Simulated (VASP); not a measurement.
# Ta4N3 (Pmmm) in VASP: single point with PBE

Aim: the single point of Ta4N3 with PBE.

Program: VASP 6.6.1. These are calculated values, not measurements. Logs are shortened: lines on timing, memory, paths and dates and some standing lists are left out, and cuts for length are marked.

**1. The cell of the first run**

Symmetry: Pmmm, No. 47, orthorhombic system. The conventional cell has a = 4.170 Å, b = 4.810 Å, c = 5.705 Å, α = 90.00°, β = 90.00°, γ = 90.00°. Within 1.8 Å of Ta (site symmetry m) lie 1 N at 1.31 Å and 1 Ta at 1.71 Å. N (site symmetry m2m) has 2 Ta at 1.31 Å and 1 N at 1.60 Å within 1.8 Å. N (site symmetry mmm) has 8 Ta at 3.17 Å and 6 N at 3.27 to 4.17 Å within 4.2 Å.

**2. Single point, PBE**

INCAR

```
ALGO = Normal ; EDIFF = 1E-6
ENCUT = 520 ; GGA = PE
ISIF = 2 ; ISMEAR = 0
LASPH = T ; LCHARG = F
LREAL = F ; LWAVE = F
NBANDS = 38 ; NELM = 80
PREC = Accurate ; SIGMA = 0.1
```

KPOINTS

```
k-points
0
Gamma
  4 4 4
```

POSCAR

```
Ta4N3
1.0
    4.1698642300      0.0000000000      0.0000000000
    0.0000000000      4.8098710100      0.0000000000
    0.0000000000      0.0000000000      5.7046534000
Ta N
4 3
Direct
    0.2426681500      0.6777137400      0.0000000000
    0.7573318500      0.6777137400      0.0000000000
    0.7573318500      0.3222862600      0.0000000000
    0.2426681500      0.3222862600      0.0000000000
    0.5000000000      0.1662430000      0.0000000000
    0.5000000000      0.8337570000      0.0000000000
    0.5000000000      0.5000000000      0.5000000000
```

Potentials or basis: VASP PAW PBE potentials, release 64 (Ta_pv, N).

Started as:

```bash
$ cat potpaw_PBE.64/Ta_pv/POTCAR potpaw_PBE.64/N/POTCAR > POTCAR
$ mpirun -np 1 vasp_std > vasp.out
```

OUTCAR:

```text
EDIFF = 1E-6
   ENCUT = 520
   GGA = PE
   ISIF = 2
   ISMEAR = 0
   LASPH = T
   LREAL = F
   NELM = 80
   PREC = Accurate

 ion  position               nearest neighbor table
   1  0.243  0.678  0.000-   6 1.31   4 1.71   2 2.02   2 2.15   5 2.58   3 2.65   5 2.68   3 2.74
                             4 3.10
   2  0.757  0.678  0.000-   6 1.31   3 1.71   1 2.02   1 2.15   5 2.58   4 2.65   5 2.68   4 2.74
                             3 3.10
   3  0.757  0.322  0.000-   5 1.31   2 1.71   4 2.02   4 2.15   6 2.58   1 2.65   6 2.68   1 2.74
                             2 3.10
   4  0.243  0.322  0.000-   5 1.31   1 1.71   3 2.02   3 2.15   6 2.58   2 2.65   6 2.68   2 2.74
                             1 3.10
   5  0.500  0.166  0.000-   3 1.31   4 1.31   6 1.60   2 2.58   1 2.58   2 2.68   1 2.68
   6  0.500  0.834  0.000-   1 1.31   2 1.31   5 1.60   4 2.58   3 2.58   3 2.68   4 2.68
   7  0.500  0.500  0.500-

 -----------------------------------------------------------------------------
|                                                                             |
|           W    W    AA    RRRRR   N    N  II  N    N   GGGG   !!!           |
|           W    W   A  A   R    R  NN   N  II  NN   N  G    G  !!!           |
|           W    W  A    A  R    R  N N  N  II  N N  N  G       !!!           |
|           W WW W  AAAAAA  RRRRR   N  N N  II  N  N N  G  GGG   !            |
|           WW  WW  A    A  R   R   N   NN  II  N   NN  G    G                |
|           W    W  A    A  R    R  N    N  II  N    N   GGGG   !!!           |
|                                                                             |
|     The distance between some ions is very small. Please check the          |
|     nearest-neighbor list in the OUTCAR file.                               |
|     I HOPE YOU KNOW WHAT YOU ARE DOING!                                     |
|                                                                             |
 -----------------------------------------------------------------------------

  LATTYP: Found a simple orthorhombic cell.
 ALAT       =     4.1698642300
 B/A-ratio  =     1.1534838414
 C/A-ratio  =     1.3680669406

  Lattice vectors:

 A1 = (   4.1698642300,   0.0000000000,   0.0000000000)
 A2 = (   0.0000000000,   4.8098710100,   0.0000000000)
 A3 = (   0.0000000000,   0.0000000000,   5.7046534000)

Analysis of symmetry for initial positions (statically):
=====================================================================
 Subroutine PRICEL returns:
 Original cell was already a primitive cell.

 Routine SETGRP: Setting up the symmetry group for a
 simple orthorhombic supercell.

 Subroutine GETGRP returns: Found  8 space group operations
 (whereof  8 operations were pure point group operations)
 out of a pool of  8 trial point group operations.

The static configuration has the point symmetry D_2h.

Analysis of symmetry for dynamics (positions and initial velocities):
=====================================================================
 Subroutine PRICEL returns:
 Original cell was already a primitive cell.

 Routine SETGRP: Setting up the symmetry group for a
 simple orthorhombic supercell.

 Subroutine GETGRP returns: Found  8 space group operations
 (whereof  8 operations were pure point group operations)
 out of a pool of  8 trial point group operations.

The dynamic configuration has the point symmetry D_2h.

 Subroutine INISYM returns: Found  8 space group operations
 (whereof  8 operations are pure point group operations),
 and found     1 'primitive' translations

----------------------------------------------------------------------------------------

                                     Primitive cell

  volume of cell :     114.4154

  direct lattice vectors                    reciprocal lattice vectors
     4.169864230  0.000000000  0.000000000     0.239815962  0.000000000  0.000000000
     0.000000000  4.809871010  0.000000000     0.000000000  0.207905783  0.000000000
     0.000000000  0.000000000  5.704653400     0.000000000  0.000000000  0.175295488

  length of vectors
     4.169864230  4.809871010  5.704653400     0.239815962  0.207905783  0.175295488

  position of ions in fractional coordinates (direct lattice)
     0.242668150  0.677713740  0.000000000
     0.757331850  0.677713740  0.000000000
     0.757331850  0.322286260  0.000000000
     0.242668150  0.322286260  0.000000000
     0.500000000  0.166243000  0.000000000
     0.500000000  0.833757000  0.000000000
     0.500000000  0.500000000  0.500000000

  ion indices of the primitive-cell ions
   primitive index   ion index
                 1           1
                 2           2
                 3           3
                 4           4
                 5           5
                 6           6
                 7           7

----------------------------------------------------------------------------------------

 KPOINTS: k-points

Automatic generation of k-mesh.
 Grid dimensions read from file:
 generate k-points for:    4    4    4

 Generating k-lattice:

  Cartesian coordinates                     Fractional coordinates (reciprocal lattice)
     0.059953990  0.000000000  0.000000000     0.250000000  0.000000000  0.000000000
     0.000000000  0.051976446  0.000000000     0.000000000  0.250000000  0.000000000
     0.000000000  0.000000000  0.043823872     0.000000000  0.000000000  0.250000000

  Length of vectors
     0.059953990  0.051976446  0.043823872

  Shift w.r.t. Gamma in fractional coordinates (k-lattice)
     0.000000000  0.000000000  0.000000000

 Subroutine IBZKPT returns following result:
 ===========================================

 Found     27 irreducible k-points:

 Following reciprocal coordinates:
            Coordinates               Weight
  0.000000  0.000000  0.000000      1.000000
  0.250000  0.000000  0.000000      2.000000
  0.500000  0.000000  0.000000      1.000000
  0.000000  0.250000  0.000000      2.000000
  0.250000  0.250000  0.000000      4.000000
  0.500000  0.250000  0.000000      2.000000
[... 16 lines left out ...]
  0.250000  0.250000  0.500000      4.000000
  0.500000  0.250000  0.500000      2.000000
 [... further k-points ...]
   k-points           NKPTS =     27   k-points in BZ     NKDIM =     27   number of bands    NBANDS=     38
   number of dos      NEDOS =    301   number of ions     NIONS =      7
   total plane-waves  NPLWV =  48384
   dimension x,y,z NGX =    32 NGY =   36 NGZ =   42
   dimension x,y,z NGXF=    64 NGYF=   72 NGZF=   84
   ions per type =               4   3
   NGX,Y,Z   is equivalent  to a cutoff of  12.76, 12.44, 12.24 a.u.
   NGXF,Y,Z  is equivalent  to a cutoff of  25.52, 24.89, 24.48 a.u.
 SYSTEM =  unknown system
   PREC   = accura    normal or accurate (medium, high low for compatibility)
   ISTART =      0    job   : 0-new  1-cont  2-samecut
   ICHARG =      2    charge: 1-file 2-atom 10-const
   ISPIN  =      1    spin polarized calculation?
   LNONCOLLINEAR =      F non collinear calculations
   LSORBIT =      F    spin-orbit coupling
   LASPH  =      T    aspherical Exc in radial PAW
   ENCUT  =  520.0 eV  38.22 Ry    6.18 a.u.   7.75  8.94 10.61*2*pi/ulx,y,z
   NELM   =     80;   NELMIN=  2; NELMDL= -5     # of ELM steps
   EDIFF  = 0.1E-05   stopping-criterion for ELM
   LREAL  =      F    real-space projection
   EDIFFG = 0.1E-04   stopping-criterion for IOM
   NSW    =      0    number of steps for IOM
   IBRION =     -1    ionic relax: 0-MD 1-quasi-New 2-CG
   NFREE  =      0    steps in history (QN), initial steepest desc. (CG)
   ISIF   =      2    stress and relaxation
   ISYM   =      2    0-nonsym 1-usesym 2-fastsym
   POTIM  = 0.5000    time-step for ionic-motion
   TEBEG  =    0.0;   TEEND  =   0.0 temperature during run
   PSTRESS=    0.0 pullay stress
   NELECT =      59.0000    total number of electrons
   NUPDOWN=      -1.0000    fix difference up-down
   EMIN   =  10.00;   EMAX   =-10.00  energy-range for DOS
   EFERMI =   0.00;   METHOD = LEGACY
   ISMEAR =     0;   SIGMA  =   0.10  broadening in eV -4-tet -1-fermi 0-gaus
   EFERMI_NEDOS =   21; number of points for ismear=-14 and -15
   IALGO  =     38    algorithm
   IMIX   =      4    mixing-type and parameters
     AMIX     =   0.40;   BMIX     =  1.00
     AMIX_MAG =   1.60;   BMIX_MAG =  1.00
  volume/ion in A,a.u.               =      16.35       110.30
  Fermi-wavevector in a.u.,A,eV,Ry     =   1.312796  2.480825 23.448740  1.723434
  Thomas-Fermi vector in A             =   2.443164
   LORBIT       =      0    0 simple, 1 ext, 2 COOP (PROOUT), +10 PAW based schemes
   GGA     = PE    functional components
   LHFCALC =     F    Hartree Fock is set to
   AEXX    =    0.0000 exact exchange contribution
   IVDW    =     0    specifies the selected vdW correction
   LEPSILON=     F    determine dielectric tensor
   LRPA    =     F    only Hartree local field effects (RPA)
 non-spin polarized calculation
 Gauss-broadening in eV      SIGMA  =   0.10
  energy-cutoff  :      520.00
  volume of cell :      114.42
 maximum number of plane-waves:      3122
 NGX is ok and might be reduce to    32
   NGX = 15   NGY = 17   NGZ = 21

 number of electron      59.0000001 magnetization

 Free energy of the ion-electron system (eV)
  ---------------------------------------------------
  ext. energy  EPLUGINS =         0.00000000
  ---------------------------------------------------
  free energy    TOTEN  =        43.46457613 eV

  energy without entropy =       43.48310896  energy(sigma->0) =       43.47384255

 E-fermi :   3.0636     XC(G=0):  -9.8800

 val. band max:        3.0509938543   @ k =   0.0000   0.2500   0.0000
 cond. band min:       3.0684391247   @ k =   0.0000   0.2500   0.2500
 fundamental gap:      0.0174452704
 Fermi energy:         3.0635674423

 k-point     1 :       0.0000    0.0000    0.0000
  band No.  band energies     occupation
      1     -42.6077      2.00000
      2     -39.5274      2.00000
      3     -39.0267      2.00000
      4     -38.6379      2.00000
      5     -33.6209      2.00000
      6     -31.8436      2.00000
[... 30 lines left out ...]
     37       8.2930      0.00000
     38       9.3452      0.00000
[... 941 lines left out ...]
     37       7.3467      0.00000
     38       7.3599      0.00000

 [... further k-points ...]

------------------------ aborting loop because EDIFF is reached ----------------------------------------

  FORCE on cell =-STRESS in cart. coord.  units (eV):
  Direction    XX          YY          ZZ          XY          YZ          ZX
  --------------------------------------------------------------------------------------
  -------------------------------------------------------------------------------------
  Total      431.7195407    353.2211259    -13.0165766      0.0000000      0.0000000      0.0000000
  in kB     6045.4367458   4946.2110757   -182.2731734      0.0000000      0.0000000      0.0000000
  external PRESSURE =    3603.1248827 kB  Pullay stress =       0.0000000 kB

 VOLUME and BASIS-vectors are now :
 -----------------------------------------------------------------------------
  energy-cutoff  :      520.00
  volume of cell :      114.42
      direct lattice vectors                 reciprocal lattice vectors
     4.169864230  0.000000000  0.000000000     0.239815962  0.000000000  0.000000000
     0.000000000  4.809871010  0.000000000     0.000000000  0.207905783  0.000000000
     0.000000000  0.000000000  5.704653400     0.000000000  0.000000000  0.175295488

 POSITION                                       TOTAL-FORCE (eV/Angst)
 -----------------------------------------------------------------------------------
      1.01189      3.25972      0.00000       -61.527396      9.867078      0.000000
      3.15797      3.25972      0.00000        61.527396      9.867078      0.000000
      3.15797      1.55016      0.00000        61.527396     -9.867078      0.000000
      1.01189      1.55016      0.00000       -61.527396     -9.867078      0.000000
      2.08493      0.79961      0.00000         0.000000    -80.002752      0.000000
      2.08493      4.01026      0.00000         0.000000     80.002752      0.000000
      2.08493      2.40494      2.85233         0.000000      0.000000      0.000000
 -----------------------------------------------------------------------------------
    total drift:                                0.000000      0.000000      0.000000

  FREE ENERGIE OF THE ION-ELECTRON SYSTEM (eV)
  ---------------------------------------------------
  free  energy   TOTEN  =        43.4645761290 eV

  energy  without entropy=       43.4831089649  energy(sigma->0) =       43.47384255
```

Wall time 2.3 min (1 thread of AMD EPYC 7R13 (Zen 3), shared host); peak memory 0.23 GiB.

Results:

| Property | Result |
| --- | --- |
| Free energy | 43.4646 eV |
| Pressure | 360.3 GPa |
| Largest force | 80.003 eV/Å |

Forces on the atoms (eV/Å):
```
Ta  -61.527   9.867   0.000
Ta   61.527   9.867   0.000
Ta   61.527  -9.867   0.000
Ta  -61.527  -9.867   0.000
N     0.000 -80.003   0.000
N     0.000  80.003   0.000
N     0.000   0.000   0.000
```

Caveat: the k points lie up to 0.38 Å⁻¹ apart; spin-orbit coupling is left out, which moves the levels of the heavy elements; forces of over 1 eV/Å act on the atoms, so gaps and moduli don't describe the material at rest.
